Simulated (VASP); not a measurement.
# InSe in VASP: further runs, part 2 of 2

VASP 6.6.1. The steps go on from the part before.

### Step 3. Single point, PBE+D3(BJ) (layers slid over each other)

INCAR reads:

```
PREC = Accurate
ENCUT = 520
EDIFF = 1E-7
ISMEAR = 0
SIGMA = 0.05
LREAL = False
LASPH = True
NELM = 60
ALGO = Normal
ISIF = 2
LWAVE = False
LCHARG = False
LDIPOL = True
IDIPOL = 3
DIPOL = 0.5 0.5 0.410
GGA = PE
IVDW = 12
NBANDS = 48
```

KPOINTS reads:

```
regular mesh
0
Gamma
  9 9 1
```

POSCAR reads:

```
InSe
1.0
    4.0266103543      0.0000000000      0.0000000000
   -2.0133051772      3.4871468580      0.0000000000
    0.0000000000      0.0000000000     28.2707106810
Se In
4 4
Direct
    0.0000000000      0.0000000000      0.1591753405
    0.0000000000      0.0000000000      0.3496677339
    0.3333333333      0.6666666667      0.4702872698
    0.3333333333      0.6666666667      0.6607796632
    0.6666666667      0.3333333333      0.2049979919
    0.6666666667      0.3333333333      0.3038451630
   -0.3333333333      0.3333333333      0.5161099211
   -0.3333333333      0.3333333333      0.6149570923
```

Potentials or basis: VASP PAW PBE potentials, release 64 (Se, In_d).

Started as:

```console
$ cat potpaw_PBE.64/Se/POTCAR potpaw_PBE.64/In_d/POTCAR > POTCAR
$ mpirun -np 1 vasp_std > vasp.out
```

OUTCAR:

```text
PREC = Accurate
   ENCUT = 520
   EDIFF = 1E-7
   ISMEAR = 0
   LREAL = False
   LASPH = True
   NELM = 60
   ISIF = 2
   GGA = PE
   IVDW = 12
 IVDW          = 12

 ion  position               nearest neighbor table
   1  0.000  0.000  0.159-   5 2.66   5 2.66   5 2.66
   2  0.000  0.000  0.350-   6 2.66   6 2.66   6 2.66
   3  0.333  0.667  0.470-   7 2.66   7 2.66   7 2.66
   4  0.333  0.667  0.661-   8 2.66   8 2.66   8 2.66
   5  0.667  0.333  0.205-   1 2.66   1 2.66   1 2.66   6 2.79
   6  0.667  0.333  0.304-   2 2.66   2 2.66   2 2.66   5 2.79
   7  0.667  0.333  0.516-   3 2.66   3 2.66   3 2.66   8 2.79
   8  0.667  0.333  0.615-   4 2.66   4 2.66   4 2.66   7 2.79

  LATTYP: Found a hexagonal cell.
 ALAT       =     4.0266103543
 C/A-ratio  =     7.0209700451

  Lattice vectors:

 A1 = (   4.0266103543,   0.0000000000,   0.0000000000)
 A2 = (  -2.0133051772,   3.4871468580,   0.0000000000)
 A3 = (   0.0000000000,   0.0000000000,  28.2707106810)

Analysis of symmetry for initial positions (statically):
=====================================================================
 Subroutine PRICEL returns:
 Original cell was already a primitive cell.

 Routine SETGRP: Setting up the symmetry group for a
 hexagonal supercell.

 Subroutine GETGRP returns: Found 12 space group operations
 (whereof  6 operations were pure point group operations)
 out of a pool of 24 trial point group operations.

The static configuration has the point symmetry C_3v.
 The point group associated with its full space group is D_3d.

Analysis of symmetry for dynamics (positions and initial velocities):
=====================================================================
 Subroutine PRICEL returns:
 Original cell was already a primitive cell.

 Routine SETGRP: Setting up the symmetry group for a
 hexagonal supercell.

 Subroutine GETGRP returns: Found 12 space group operations
 (whereof  6 operations were pure point group operations)
 out of a pool of 24 trial point group operations.

The dynamic configuration has the point symmetry C_3v.
 The point group associated with its full space group is D_3d.

 Subroutine INISYM returns: Found 12 space group operations
 (whereof  6 operations are pure point group operations),
 and found     1 'primitive' translations

----------------------------------------------------------------------------------------

                                     Primitive cell

  volume of cell :     396.9598

  direct lattice vectors                    reciprocal lattice vectors
     4.026610354  0.000000000  0.000000000     0.248347844  0.143383695  0.000000000
    -2.013305177  3.487146858  0.000000000     0.000000000  0.286767389  0.000000000
     0.000000000  0.000000000 28.270710681     0.000000000  0.000000000  0.035372298

  length of vectors
     4.026610354  4.026610354 28.270710681     0.286767389  0.286767389  0.035372298

  position of ions in fractional coordinates (direct lattice)
     0.000000000  0.000000000  0.159175340
     0.000000000  0.000000000  0.349667734
     0.333333333  0.666666667  0.470287270
     0.333333333  0.666666667  0.660779663
     0.666666667  0.333333333  0.204997992
     0.666666667  0.333333333  0.303845163
     0.666666667  0.333333333  0.516109921
     0.666666667  0.333333333  0.614957092

  ion indices of the primitive-cell ions
   primitive index   ion index
                 1           1
[... 52 lines left out ...]
   dimension x,y,z NGXF=    60 NGYF=   60 NGZF=  420
   ions per type =               4   4
   NGX,Y,Z   is equivalent  to a cutoff of  12.39, 12.39, 12.35 a.u.
   NGXF,Y,Z  is equivalent  to a cutoff of  24.77, 24.77, 24.70 a.u.
 SYSTEM =  unknown system
   PREC   = accura    normal or accurate (medium, high low for compatibility)
   ISTART =      0    job   : 0-new  1-cont  2-samecut
   ICHARG =      2    charge: 1-file 2-atom 10-const
   ISPIN  =      1    spin polarized calculation?
   LNONCOLLINEAR =      F non collinear calculations
   LSORBIT =      F    spin-orbit coupling
   LASPH  =      T    aspherical Exc in radial PAW
   ENCUT  =  520.0 eV  38.22 Ry    6.18 a.u.   7.49  7.49 52.56*2*pi/ulx,y,z
   NELM   =     60;   NELMIN=  2; NELMDL= -5     # of ELM steps
   EDIFF  = 0.1E-06   stopping-criterion for ELM
   LREAL  =      F    real-space projection
   EDIFFG = 0.1E-05   stopping-criterion for IOM
   NSW    =      0    number of steps for IOM
   IBRION =     -1    ionic relax: 0-MD 1-quasi-New 2-CG
   NFREE  =      0    steps in history (QN), initial steepest desc. (CG)
   ISIF   =      2    stress and relaxation
   ISYM   =      2    0-nonsym 1-usesym 2-fastsym
   POTIM  = 0.5000    time-step for ionic-motion
   TEBEG  =    0.0;   TEEND  =   0.0 temperature during run
   PSTRESS=    0.0 pullay stress
   NELECT =      76.0000    total number of electrons
   NUPDOWN=      -1.0000    fix difference up-down
   EMIN   =  10.00;   EMAX   =-10.00  energy-range for DOS
   EFERMI =   0.00;   METHOD = LEGACY
   ISMEAR =     0;   SIGMA  =   0.05  broadening in eV -4-tet -1-fermi 0-gaus
   EFERMI_NEDOS =   21; number of points for ismear=-14 and -15
   IALGO  =     38    algorithm
   IMIX   =      4    mixing-type and parameters
     AMIX     =   0.40;   BMIX     =  1.00
     AMIX_MAG =   1.60;   BMIX_MAG =  1.00
  volume/ion in A,a.u.               =      49.62       334.85
  Fermi-wavevector in a.u.,A,eV,Ry     =   0.943548  1.783047 12.113024  0.890282
  Thomas-Fermi vector in A             =   2.071266
   LORBIT       =      0    0 simple, 1 ext, 2 COOP (PROOUT), +10 PAW based schemes
   GGA     = PE    functional components
   LHFCALC =     F    Hartree Fock is set to
   AEXX    =    0.0000 exact exchange contribution
   IVDW    =    12    specifies the selected vdW correction
   LEPSILON=     F    determine dielectric tensor
   LRPA    =     F    only Hartree local field effects (RPA)
 non-spin polarized calculation
 Gauss-broadening in eV      SIGMA  =   0.05
  energy-cutoff  :      520.00
  volume of cell :      396.96
 maximum number of plane-waves:     10749
 NGX is ok and might be reduce to    30

 number of electron      75.9999998 magnetization

 dipolmoment           0.000000      0.000000     -0.000027 electrons x Angstroem

 Free energy of the ion-electron system (eV)
  ---------------------------------------------------
  ext. energy  EPLUGINS =         0.00000000
  ---------------------------------------------------
  free energy    TOTEN  =       -28.40031915 eV

  energy without entropy =      -28.40031915  energy(sigma->0) =      -28.40031915

 E-fermi :  -0.0233     XC(G=0):  -5.6699

 val. band max:       -0.2559907800   @ k =   0.1111   0.0000   0.0000
 cond. band min:       0.9385995163   @ k =   0.0000   0.0000   0.0000
 fundamental gap:      1.1945902963
 Fermi energy:        -0.0233011998

 k-point     1 :       0.0000    0.0000    0.0000
  band No.  band energies     occupation
      1     -14.5182      2.00000
      2     -14.5180      2.00000
      3     -14.3347      2.00000
      4     -14.3347      2.00000
      5     -14.3345      2.00000
      6     -14.3345      2.00000
[... 601 lines left out ...]
     47       5.8263      0.00000
     48       5.9644      0.00000

------------------------ aborting loop because EDIFF is reached ----------------------------------------

 vacuum level on the upper side and lower side of the slab       (xc-potential included)        -0.077        -0.077

 Edisp (eV)   -2.01053

 E8    (eV) :    -0.9430

  FORCE on cell =-STRESS in cart. coord.  units (eV):
  Direction    XX          YY          ZZ          XY          YZ          ZX
  --------------------------------------------------------------------------------------
  -------------------------------------------------------------------------------------
  Total      -0.03912    -0.03912    -0.48039     0.00000    -0.00000    -0.00000
  in kB      -0.15791    -0.15791    -1.93889     0.00000    -0.00000    -0.00000
  external pressure =       -0.75 kB  Pullay stress =        0.00 kB

 VOLUME and BASIS-vectors are now :
 -----------------------------------------------------------------------------
  energy-cutoff  :      520.00
  volume of cell :      396.96
      direct lattice vectors                 reciprocal lattice vectors
     4.026610354  0.000000000  0.000000000     0.248347844  0.143383695  0.000000000
    -2.013305177  3.487146858  0.000000000     0.000000000  0.286767389  0.000000000
     0.000000000  0.000000000 28.270710681     0.000000000  0.000000000  0.035372298

 POSITION                                       TOTAL-FORCE (eV/Angst)
 -----------------------------------------------------------------------------------
      0.00000      0.00000      4.50000        -0.000000     -0.000000     -0.011839
      0.00000      0.00000      9.88536        -0.000000      0.000000      0.073324
     -0.00000      2.32476     13.29536         0.000000     -0.000000     -0.073324
     -0.00000      2.32476     18.68071         0.000000     -0.000000      0.011839
      2.01331      1.16238      5.79544        -0.000000      0.000000      0.014035
      2.01331      1.16238      8.58992         0.000000      0.000000      0.028460
      2.01331      1.16238     14.59079        -0.000000     -0.000000     -0.028460
      2.01331      1.16238     17.38527        -0.000000     -0.000000     -0.014035
 -----------------------------------------------------------------------------------
    total drift:                               -0.000000      0.000000     -0.003390

  FREE ENERGIE OF THE ION-ELECTRON SYSTEM (eV)
  ---------------------------------------------------
  free  energy   TOTEN  =       -30.4108536216 eV

  energy  without entropy=      -30.4108536216  energy(sigma->0) =      -30.41085362

 vacuum level on the upper side and lower side of the slab         5.433         5.434
```

It took 6.2 min on 1 thread of Intel Xeon Platinum 8559C (Emerald Rapids), shared host; peak memory 0.51 GiB.

Results:

```
Free energy                : -30.4109 eV
Largest force              : 0.073 eV/Å
Band gap on the k mesh     : 1.19 eV (least direct gap 1.23 eV)
Dispersion energy per atom : -0.251 eV
```

Forces on the atoms (eV/Å):
```
Se   0.000  0.000 -0.012
Se   0.000  0.000  0.073
Se   0.000  0.000 -0.073
Se   0.000  0.000  0.012
In   0.000  0.000  0.014
In   0.000  0.000  0.028
In   0.000  0.000 -0.028
In   0.000  0.000 -0.014
```

Levels at points of the mesh, in eV from the valence-band top:
```csv
k point,band 36,band 37,band 38,band 39,band 40,band 41
"(0.00, 0.00, 0.00)",-0.61,-0.61,-0.04,1.19,1.70,2.57
```

Caveat: the cell differs from its parent crystal (layers slid over each other); spin-orbit coupling is left out, which moves the levels of the heavy elements.

### Step 4. Single point, PBE+D3(BJ) (layers slid over each other)

INCAR reads:

```
ALGO = Normal
DIPOL = 0.5 0.5 0.410
EDIFF = 1E-6
ENCUT = 520
GGA = PE
IDIPOL = 3
ISIF = 2
ISMEAR = 0
IVDW = 12
LASPH = T
LCHARG = T
LDIPOL = T
LELF = T
LREAL = F
LVACPOTAV = T
LVHAR = T
LWAVE = F
NBANDS = 48
NELM = 60
PREC = Accurate
SIGMA = 0.05
```

KPOINTS reads:

```
k-points
0
Gamma
  9 9 1
```

POSCAR reads:

```
InSe
1.0
    4.0266103543      0.0000000000      0.0000000000
   -2.0133051772      3.4871468580      0.0000000000
    0.0000000000      0.0000000000     28.2707106810
Se In
4 4
Direct
    0.0000000000      0.0000000000      0.1591753405
    0.0000000000      0.0000000000      0.3496677339
    0.6666666667      0.3333333333      0.4702872698
    0.6666666667      0.3333333333      0.6607796632
    0.6666666667      0.3333333333      0.2049979919
    0.6666666667      0.3333333333      0.3038451630
    0.0000000000      0.0000000000      0.5161099211
    0.0000000000      0.0000000000      0.6149570923
```

Started as:

```console
$ cat potpaw_PBE.64/Se/POTCAR potpaw_PBE.64/In_d/POTCAR > POTCAR
$ mpirun -np 1 vasp_std > vasp.out
```

Wall time 5.4 min (1 thread of Intel Xeon Platinum 8559C (Emerald Rapids), shared host); peak memory 0.51 GiB.

Results (log left out):

```yaml
Free_energy: -30.4116 eV
Largest_force: 0.067 eV/Å
Band_gap_on_the_k_mesh: 1.20 eV (least direct gap 1.24 eV)
Dispersion_energy_per_atom: -0.251 eV
```

Forces on the atoms (eV/Å):
```
Se   0.000  0.000 -0.012
Se   0.000  0.000  0.067
Se   0.000  0.000 -0.067
Se   0.000  0.000  0.012
In   0.000  0.000  0.014
In   0.000  0.000  0.028
In   0.000  0.000 -0.028
In   0.000  0.000 -0.014
```

Levels at points of the mesh, in eV from the valence-band top:
```csv
k point,band 35,band 36,band 37,band 38,band 39,band 40,band 41,band 42
"(0.00, 0.00, 0.00)",-0.61,-0.60,-0.60,-0.04,1.20,1.72,2.60,2.63
```

Caveat: the cell differs from its parent crystal (layers slid over each other); spin-orbit coupling is left out, which moves the levels of the heavy elements.

### Step 5. Summary

| cell | gap on the mesh (eV) | largest force (eV/Å) |
| --- | --- | --- |
| as given, atomic positions A | 1.05 | 0.12 |
| as given, atomic positions B | 1.19 | 0.07 |
| as given, atomic positions C | 1.20 | 0.07 |

Alike in all rows: task single point; level PBE+D3(BJ); potentials or basis VASP PAW PBE potentials, release 64 (Se, In_d); no spin polarisation; k mesh 9 × 9 × 1; cutoff (eV) 520; smearing gaussian 0.05 eV.

Caveats: spin-orbit coupling is left out, which moves the levels of the heavy elements.

Total energies depend on the potentials used, so only differences within one code and one set of settings carry meaning.
